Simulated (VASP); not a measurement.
Input of a VASP 6.6.1 run:

INCAR

```
PREC = Accurate ; ENCUT = 520
EDIFF = 1E-6 ; ISMEAR = 0
SIGMA = 0.1 ; LREAL = F
LASPH = T ; NELM = 60
ALGO = Normal ; ISIF = 2
LWAVE = F ; LCHARG = F
LDIPOL = T ; IDIPOL = 3
DIPOL = 0.5 0.5 0.355 ; GGA = PE
IBRION = 2 ; NSW = 36
EDIFFG = -0.025
```

File KPOINTS:

```
regular mesh
0
Gamma
  10 10 1
```

File POSCAR:

```
Ti3H
1.0
    2.8192036097      0.0000000000      0.0000000000
   -0.9397345366      2.6579706533      0.0000000000
    0.0000000000      0.0000000000     19.8263799740
Ti H
3 1
Selective dynamics
Direct
    0.5000000000      0.5000000000      0.2017514042  F F F
    0.0000000000      0.0000000000      0.3111715134  F F F
    0.5000000000      0.5000000000      0.4199647129  F F F
    0.8333333333      0.8333333333      0.4890605554  F F T
```

Potentials or basis: VASP PAW PBE potentials, release 64 (Ti_sv, H).

Launch:

```bash
$ cat potpaw_PBE.64/Ti_sv/POTCAR potpaw_PBE.64/H/POTCAR > POTCAR
$ mpirun -np 1 vasp_std > vasp.out
```

**Question.** Predict the energy gained by relaxing.

**Answer.** 0.0 meV/atom.

**Question.** Predict the band gap on the k mesh.

**Answer.** Zero (an odd number of electrons rules out a gap without spin polarisation).

Final structure:
```
CELL_PARAMETERS angstrom
2.81920 0.00000 0.00000
-0.93973 2.65797 0.00000
0.00000 0.00000 19.82638
ATOMIC_POSITIONS crystal
Ti 0.50000 0.50000 0.20175
Ti 0.00000 0.00000 0.31117
Ti 0.50000 0.50000 0.41996
H 0.83333 0.83333 0.48913
```

Timing: the PBE relaxation behind this (4 atoms in its input) took 4.1 min of wall time on one MPI rank of Intel Xeon Platinum 8259CL (Skylake/Cascade Lake). The host was shared with other jobs, which can slow a run.
